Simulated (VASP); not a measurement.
# Tm2GeF2 (I4/mmm) in VASP: further runs, part 2 of 2

VASP 6.6.1. Earlier steps stand in the parts before.

### 3 Single point, PBE

This run uses another cell than the first one, of 16.76 Å³/atom.

Contents of INCAR:

```
SYSTEM = Tm2GeF2
PREC = Accurate ; ENCUT = 600
EDIFF = 1E-6 ; ISMEAR = 0
SIGMA = 0.15 ; LREAL = .FALSE.
LASPH = .TRUE. ; NELM = 200
ALGO = Normal ; ISIF = 2
LWAVE = .FALSE. ; LCHARG = .FALSE.
GGA = PE ; NBANDS = 31
GGA_COMPAT = .FALSE. ; LMAXMIX = 6
```

Contents of KPOINTS:

```
regular mesh
0
G
  4 4 4
  0 0 0
```

Contents of POSCAR:

```
Tm2GeF2
1.0
   -1.8314425145      1.8314425145      6.2464988505
    1.8314425145     -1.8314425145      6.2464988505
    1.8314425145      1.8314425145     -6.2464988505
Tm Ge F
2 1 2
Direct
    0.6294133588      0.6294133588      0.0000000000
    0.3705866412      0.3705866412      0.0000000000
    0.0000000000      0.0000000000      0.0000000000
    0.7500000000      0.2500000000      0.5000000000
    0.2500000000      0.7500000000      0.5000000000
```

Potentials or basis: VASP PAW PBE potentials, release 64 (Tm_3, Ge_d, F), 4f in core.

Launch:

```
> cat potpaw_PBE.64/Tm_3/POTCAR potpaw_PBE.64/Ge_d/POTCAR potpaw_PBE.64/F/POTCAR > POTCAR
> mpirun -np 1 vasp_std > vasp.out
```

OUTCAR:

```text
SYSTEM = Tm2GeF2
   PREC = Accurate
   ENCUT = 600
   EDIFF = 1E-6
   ISMEAR = 0
   LREAL = .FALSE.
   LASPH = .TRUE.
   NELM = 200
   ISIF = 2
   GGA = PE

 ion  position               nearest neighbor table
   1  0.629  0.629  0.000-   5 2.37   4 2.37   4 2.37   5 2.37   3 3.05   3 3.05   3 3.05   3 3.05
                             2 3.23
   2  0.371  0.371  0.000-   4 2.37   5 2.37   5 2.37   4 2.37   3 3.05   3 3.05   3 3.05   3 3.05
                             1 3.23
   3  0.000  0.000  0.000-   1 3.05   1 3.05   1 3.05   2 3.05   1 3.05   2 3.05   2 3.05   2 3.05

   4  0.750  0.250  0.500-   2 2.37   1 2.37   2 2.37   1 2.37
   5  0.250  0.750  0.500-   2 2.37   1 2.37   2 2.37   1 2.37

[... 633 lines left out ...]
  Total       -0.1922586     -0.1922586      0.3391745      0.0000000      0.0000000      0.0000000
  in kB       -3.6754721     -3.6754721      6.4841116      0.0000000      0.0000000      0.0000000
  external PRESSURE =      -0.2889442 kB  Pullay stress =       0.0000000 kB

 VOLUME and BASIS-vectors are now :
 -----------------------------------------------------------------------------
  energy-cutoff  :      600.00
  volume of cell :       83.81
      direct lattice vectors                 reciprocal lattice vectors
    -1.831442514  1.831442514  6.246498851     0.000000000  0.273008842  0.080044840
     1.831442514 -1.831442514  6.246498851     0.273008842  0.000000000  0.080044840
     1.831442514  1.831442514 -6.246498851     0.273008842  0.273008842  0.000000000

 POSITION                                       TOTAL-FORCE (eV/Angst)
 -----------------------------------------------------------------------------------
      0.00000      0.00000      7.86326         0.000000      0.000000      0.016965
      0.00000      0.00000      4.62974        -0.000000     -0.000000     -0.016965
      0.00000      0.00000      0.00000        -0.000000     -0.000000      0.000000
      0.00000      1.83144      3.12325        -0.000000     -0.000000      0.000000
      1.83144      0.00000      3.12325        -0.000000     -0.000000      0.000000
 -----------------------------------------------------------------------------------
    total drift:                               -0.000000      0.000000      0.000000

  FREE ENERGIE OF THE ION-ELECTRON SYSTEM (eV)
  ---------------------------------------------------
  free  energy   TOTEN  =       -29.1680903200 eV

  energy  without entropy=      -29.1089970667  energy(sigma->0) =      -29.13854369
```

Wall time 82 s (1 thread of Intel Xeon 6975P-C (Granite Rapids), shared host); peak memory 0.4 GiB.

Results:

```
Free energy            : -29.1681 eV
Pressure               : 0.0 GPa
Largest force          : 0.017 eV/Å
Band gap on the k mesh : zero (bands 23 and 24 overlap by 0.06 eV)
```

Forces on the atoms (eV/Å):
```
Tm   0.000  0.000  0.017
Tm   0.000  0.000 -0.017
Ge   0.000  0.000  0.000
F    0.000  0.000  0.000
F    0.000  0.000  0.000
```

Stress tensor (GPa, compression positive):
```
-0.37  0.00  0.00
 0.00 -0.37  0.00
 0.00  0.00  0.65
```

Levels at points of the mesh, in eV from the Fermi level:
| k point | band 21 | band 22 | band 23 | band 24 | band 25 | band 26 |
| --- | --- | --- | --- | --- | --- | --- |
| (0.00, 0.00, 0.00) | -2.70 | -0.30 | -0.04 | -0.04 | 0.76 | 0.81 |
| (0.50, 0.00, 0.00) | -4.14 | -1.42 | -0.10 | 0.32 | 0.63 | 1.95 |
| (0.50, 0.50, 0.00) | -3.48 | -3.47 | -2.29 | 0.03 | 2.39 | 2.60 |
| (0.50, 0.50, 0.50) | -3.91 | -0.54 | -0.25 | -0.01 | -0.01 | 2.11 |

Caveat: the k points lie up to 0.45 Å⁻¹ apart; spin-orbit coupling is left out, which moves the levels of the heavy elements; the 4f electrons are frozen in the core, so they carry no moment and show no levels; the run has no spin polarisation. With open d or f shells a metallic result of PBE can be an artefact of self-interaction; +U or a hybrid may open a gap.
